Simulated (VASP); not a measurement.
Write the native input for VASP 6.6.1 that does the following.

```
Task                   : single point
Functional             : r2SCAN
Potentials or basis    : VASP PAW PBE potentials, release 64 (Mo_sv, S)
Cutoff                 : 520 eV
k mesh                 : 12 × 12 × 2
Occupations            : gaussian, width 0.02 eV
Spin                   : no spin polarisation
Dipole correction      : no
Further INCAR settings : ALGO = Normal; EDIFF = 1e-06; NBANDS = 35
```

System: MoS2, a slab with vacuum.

```xyz
6
Lattice="3.1841 0.0000 0.0000 -1.5920 2.7575 0.0000 0.0000 0.0000 21.6956" Properties=species:S:1:pos:R:3 pbc="T T T"
Mo    1.5920    0.9192    3.2478
Mo    0.0000    1.8383   18.4478
S     0.0000    1.8383    4.7998
S     1.5920    0.9192   20.0006
S     0.0000    1.8383    1.6949
S     1.5920    0.9192   16.8957
```

These files were run (other wordings do the same):

POSCAR

```
MoS2
1.0
    3.1840544949      0.0000000000      0.0000000000
   -1.5920272474      2.7574720796      0.0000000000
    0.0000000000      0.0000000000     21.6955742604
Mo S
2 4
Direct
    0.6666666667      0.3333333333      0.1496969569
    0.3333333333      0.6666666667      0.8503030431
    0.3333333333      0.6666666667      0.2212357847
    0.6666666667      0.3333333333      0.9218760996
    0.3333333333      0.6666666667      0.0781239004
    0.6666666667      0.3333333333      0.7787642153
```

INCAR.step1

```
  PREC = Accurate
  ENCUT = 520
  ISMEAR = 0
  SIGMA = 0.02
  LREAL = F
  LASPH = T
  NELM = 60
  NBANDS = 35
  GGA = PE
  ALGO = Normal
  EDIFF = 1E-4
  LWAVE = T
  LCHARG = F
```

INCAR.step2

```
  PREC = Accurate
  ENCUT = 520
  EDIFF = 1E-6
  ISMEAR = 0
  SIGMA = 0.02
  LREAL = F
  LASPH = T
  NELM = 60
  ALGO = Normal
  ISIF = 2
  LWAVE = F
  LCHARG = F
  METAGGA = R2SCAN
  LMIXTAU = T
  NBANDS = 35
  ISTART = 1
```

KPOINTS

```
regular mesh
0
Gamma
  12 12 2
```

Potentials or basis: VASP PAW PBE potentials, release 64 (Mo_sv, S).

The run is started by

```console
$ cat potpaw_PBE.64/Mo_sv/POTCAR potpaw_PBE.64/S/POTCAR > POTCAR
$ cp INCAR.step1 INCAR
$ mpirun -np 1 vasp_std > vasp.out
$ cp INCAR.step2 INCAR
$ mpirun -np 1 vasp_std > vasp.out
```

Results of the run:

The largest force is 0.006 eV/Å and the band gap on the k mesh is 1.37 eV (least direct gap 1.75 eV).

Caveat: there is no dipole correction, which matters where the two faces differ; the PAW data sets were made with another functional, which shifts forces and pressure a little.

Wall time 18 min on 1 thread of Intel Xeon 8481C, with other jobs on the host, peak memory 0.46 GiB.
